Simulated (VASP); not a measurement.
# Ba (Im-3m) in VASP: a series of runs, part 2 of 2

VASP 6.6.1. The steps go on from the part before.

## (3) Relaxation of volume and atoms at fixed shape, PBE

This run uses another cell than the first one, of 62.99 Å³/atom.

File INCAR:

```
SYSTEM = Ba
  PREC = Accurate
  ENCUT = 600
  EDIFF = 1E-6
  ISMEAR = -1
  SIGMA = 0.05
  LREAL = .FALSE.
  LASPH = .TRUE.
  NELM = 100
  ALGO = Normal
  ISIF = 8
  LWAVE = .FALSE.
  LCHARG = .FALSE.
  GGA = PE
  IBRION = 2
  NSW = 60
  EDIFFG = -0.03
```

File KPOINTS:

```
regular mesh
0
G
  6 6 6
  0 0 0
```

File POSCAR:

```
Ba
1.0
   -2.5065000000      2.5065000000      2.5065000000
    2.5065000000     -2.5065000000      2.5065000000
    2.5065000000      2.5065000000     -2.5065000000
Ba
1
Direct
    0.0000000000      0.0000000000      0.0000000000
```

Potentials or basis: VASP PAW PBE potentials, release 64 (Ba_sv).

Command:

```bash
> cat potpaw_PBE.64/Ba_sv/POTCAR > POTCAR
> mpirun -np 1 vasp_std > vasp.out
```

OUTCAR:

```text
SYSTEM = Ba
   PREC = Accurate
   ENCUT = 600
   EDIFF = 1E-6
   ISMEAR = -1
   LREAL = .FALSE.
   LASPH = .TRUE.
   NELM = 100
   ISIF = 8
   GGA = PE
   IBRION = 2
   NSW = 60
   EDIFFG = -0.03

 ion  position               nearest neighbor table
   1  0.000  0.000  0.000-

  LATTYP: Found a body centered cubic cell.
 ALAT       =     5.0130000000

  Lattice vectors:

 A1 = (  -2.5065000000,   2.5065000000,   2.5065000000)
 A2 = (   2.5065000000,  -2.5065000000,   2.5065000000)
 A3 = (   2.5065000000,   2.5065000000,  -2.5065000000)

Analysis of symmetry for initial positions (statically):
=====================================================================
 Subroutine PRICEL returns:
 Original cell was already a primitive cell.

 Routine SETGRP: Setting up the symmetry group for a
 body centered cubic supercell.

 Subroutine GETGRP returns: Found 48 space group operations
 (whereof 48 operations were pure point group operations)
 out of a pool of 48 trial point group operations.

The static configuration has the point symmetry O_h .

Analysis of symmetry for dynamics (positions and initial velocities):
=====================================================================
 Subroutine PRICEL returns:
 Original cell was already a primitive cell.

 Routine SETGRP: Setting up the symmetry group for a
 body centered cubic supercell.

 Subroutine GETGRP returns: Found 48 space group operations
 (whereof 48 operations were pure point group operations)
 out of a pool of 48 trial point group operations.

The dynamic configuration has the point symmetry O_h .

 Subroutine INISYM returns: Found 48 space group operations
 (whereof 48 operations are pure point group operations),
 and found     1 'primitive' translations

[... 89 lines left out ...]
   ISIF   =      8    stress and relaxation
   ISYM   =      2    0-nonsym 1-usesym 2-fastsym
   POTIM  = 0.5000    time-step for ionic-motion
   TEBEG  =    0.0;   TEEND  =   0.0 temperature during run
   PSTRESS=    0.0 pullay stress
   NELECT =      10.0000    total number of electrons
   NUPDOWN=      -1.0000    fix difference up-down
   EMIN   =  10.00;   EMAX   =-10.00  energy-range for DOS
   EFERMI =   0.00;   METHOD = LEGACY
   ISMEAR =    -1;   SIGMA  =   0.05  broadening in eV -4-tet -1-fermi 0-gaus
   EFERMI_NEDOS =   21; number of points for ismear=-14 and -15
   IALGO  =     38    algorithm
   IMIX   =      4    mixing-type and parameters
     AMIX     =   0.40;   BMIX     =  1.00
     AMIX_MAG =   1.60;   BMIX_MAG =  1.00
  volume/ion in A,a.u.               =      62.99       425.07
  Fermi-wavevector in a.u.,A,eV,Ry     =   0.886449  1.675146 10.691349  0.785792
  Thomas-Fermi vector in A             =   2.007617
   LORBIT       =      0    0 simple, 1 ext, 2 COOP (PROOUT), +10 PAW based schemes
   GGA     = PE    functional components
   LHFCALC =     F    Hartree Fock is set to
   AEXX    =    0.0000 exact exchange contribution
   IVDW    =     0    specifies the selected vdW correction
   LEPSILON=     F    determine dielectric tensor
   LRPA    =     F    only Hartree local field effects (RPA)
 conjugate gradient relaxation of ions
 non-spin polarized calculation
  energy-cutoff  :      600.00
  volume of cell :       62.99
 maximum number of plane-waves:      2123
 NGX is ok and might be reduce to    36

--------------------------------------- Ionic step        1  -------------------------------------------

 number of electron      10.0000001 magnetization

 Free energy of the ion-electron system (eV)
  ---------------------------------------------------
  ext. energy  EPLUGINS =         0.00000000
  ---------------------------------------------------
  free energy    TOTEN  =        -1.90633842 eV

  energy without entropy =       -1.89251122  energy(sigma->0) =       -1.89942482

------------------------ aborting loop because EDIFF is reached ----------------------------------------

  FORCE on cell =-STRESS in cart. coord.  units (eV):
  Direction    XX          YY          ZZ          XY          YZ          ZX
  --------------------------------------------------------------------------------------
  -------------------------------------------------------------------------------------
  Total        0.0726025      0.0726025      0.0726025     -0.0000000      0.0000000     -0.0000000
  in kB        1.8467119      1.8467119      1.8467119     -0.0000000      0.0000000     -0.0000000
  external PRESSURE =       1.8467119 kB  Pullay stress =       0.0000000 kB
[... 57 lines left out ...]
--------------------------------------- Ionic step        3  -------------------------------------------

 number of electron      10.0000001 magnetization

 Free energy of the ion-electron system (eV)
  ---------------------------------------------------
  ext. energy  EPLUGINS =         0.00000000
  ---------------------------------------------------
  free energy    TOTEN  =        -1.90707582 eV

  energy without entropy =       -1.89379804  energy(sigma->0) =       -1.90043693

 E-fermi :   1.6073     XC(G=0):  -7.3452

 val. band max:        1.4951349654   @ k =  -0.3333   0.5000   0.1667
 cond. band min:       1.6266725492   @ k =   0.3333   0.1667   0.1667
 fundamental gap:      0.1315375838
 Fermi energy:         1.6072663303

 k-point     1 :       0.0000    0.0000    0.0000
  band No.  band energies     occupation
      1     -27.3450      2.00000
      2     -12.3057      2.00000
      3     -12.3057      2.00000
      4     -12.3057      2.00000
      5      -1.1602      2.00000
      6       3.3864      0.00000
      7       3.3864      0.00000
      8       3.3864      0.00000
      9       4.7579      0.00000
[... 206 lines left out ...]
  FREE ENERGIE OF THE ION-ELECTRON SYSTEM (eV)
  ---------------------------------------------------
  free  energy   TOTEN  =        -1.9070758158 eV

  energy  without entropy=       -1.8937980369  energy(sigma->0) =       -1.90043693

 reached required accuracy - stopping structural energy minimisation
```

OSZICAR:

```text
N       E                     dE             d eps       ncg     rms          rms(c)
DAV:   1     0.614972665017E+02    0.61497E+02   -0.44228E+03   288   0.100E+03
DAV:   2     0.622018964848E+00   -0.60875E+02   -0.59454E+02   340   0.156E+02
DAV:   3    -0.182833968267E+01   -0.24504E+01   -0.24449E+01   356   0.374E+01
[... 21 lines left out ...]
DAV:   2    -0.190835381235E+01    0.45890E-02   -0.87550E-03   291   0.937E-01    0.159E-01
DAV:   3    -0.190701272429E+01    0.13411E-02   -0.83038E-03   412   0.628E-01    0.525E-02
DAV:   4    -0.190701928068E+01   -0.65564E-05   -0.37235E-05   298   0.624E-02    0.483E-02
DAV:   5    -0.190707637062E+01   -0.57090E-04   -0.94323E-05   318   0.908E-02    0.151E-02
DAV:   6    -0.190707581581E+01    0.55482E-06   -0.83559E-06   360   0.208E-02
   3 F= -.19070758E+01 E0= -.19004369E+01  d E =-.737396E-03
```

CONTCAR:

```text
Ba
   1.00000000000000
    -2.5237011004006176    2.5237011004006176    2.5237011004006176
     2.5237011004006176   -2.5237011004006176    2.5237011004006176
     2.5237011004006176    2.5237011004006176   -2.5237011004006176
  Ba
     1
Direct
     0.0000000000000000    0.0000000000000000    0.0000000000000000

  0.00000000E+00  0.00000000E+00  0.00000000E+00
```

Run time: 18 s. Hardware: 1 thread of Intel Xeon 8481C, shared host; peak memory 0.2 GiB.

Results:

* Free energy: -1.9071 eV
* Relaxed volume: 64.29 Å³/atom
* Relaxed cell: a = 4.371 Å, b = 4.371 Å, c = 4.371 Å, α = 109.47°, β = 109.47°, γ = 109.47°
* Space group after relaxing (to 0.1 Å): Im-3m (No. 229)
* Energy gained by relaxing: 0.7 meV/atom
* Ionic steps: 3
* Pressure after relaxing: 0.0 GPa
* Band gap on the k mesh: zero (bands 5 and 6 overlap by 0.62 eV)

Step by step:
```csv
step,energy change (eV),largest force (eV/Å),pressure (GPa),volume (Å³)
1,0.0000,0.0000,0.18,62.99
2,-0.0006,0.0000,0.09,63.65
3,-0.0007,0.0000,0.01,64.29
```

Final structure:
```
CELL_PARAMETERS angstrom
-2.52370 2.52370 2.52370
2.52370 -2.52370 2.52370
2.52370 2.52370 -2.52370
ATOMIC_POSITIONS crystal
Ba 0.00000 0.00000 0.00000
```

Caveat: spin-orbit coupling is left out, which moves the levels of the heavy elements. PBE usually gives volumes a little too large and moduli too small.

The gap in the log of VASP goes by the Fermi energy; the results here count the filled bands.